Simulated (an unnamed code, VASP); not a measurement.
**Two plane-wave programs on Si2Sb5Se**

```
Si Sb Se
1.0
     4.15049    0.00000    0.00000
    -2.07525    3.59443    0.00000
     0.00000    0.00000   16.67493
Si Sb Se
2 5 1
Direct
  0.33333 0.66667 0.09341
  0.33333 0.66667 0.23617
  0.00000 0.00000 0.02297
  0.00000 0.00000 0.72860
  0.33333 0.66667 0.82562
  0.33333 0.66667 0.47642
  0.66667 0.33333 0.57337
  0.00000 0.00000 0.27844
```

Alike in both runs: functional PBE; k mesh 12 × 12 × 2; occupations gaussian, width 0.1 eV; no spin polarisation.

The unnamed code relaxed the structure, and its values are those at the end. VASP's run is a single point on that final structure, the one shown.

|  | VASP | unnamed code |
| --- | --- | --- |
| version | VASP 6.6.1 | unnamed code |
| potentials or method | VASP PAW PBE potentials, release 64 (Si, Sb, Se) | scalar-relativistic, plane waves, PAW |
| plane-wave cutoff (eV) | 520 | 420 |
| valence electrons in the cell | 39 | 99 |

|  | VASP | unnamed code | unnamed code less VASP |
| --- | --- | --- | --- |
| gap on the k mesh at the Fermi level (eV) | none | none | - |
| pressure (GPa) | 0.1 | 0.0 | -0.10 |
| rms of the force components (eV/Å) | 0.031 | 0.000 | -0.0309 |

A gap of «none» marks a metal or a gap that the smearing closes. VASP's potentials hold 39 valence electrons a cell and the unnamed code's 99, so a difference there can come from the potentials and not from the codes.

Neither program's run includes spin-orbit coupling.

Run times:

|  | unnamed code | VASP |
| --- | --- | --- |
| wall time | 119 s | not given |
| run on | 3 threads | 1 core |
| processor | Intel Xeon Platinum 8488C (Sapphire Rapids) | AMD EPYC 9R45 (Zen 5) |
| launch command | `dft run input.yaml --threads 3 --pin off --max-ram 7680MiB --backend cpu --events-out ev --progress --plain --runs-dir out` | `mpirun -np 1 vasp_std > vasp.out` |

Each run was timed once on a host shared with other jobs, which can slow it. The unnamed code's time covers its whole relaxation, of 6 steps. The unnamed code was a development build. These times show the scale of the cost.
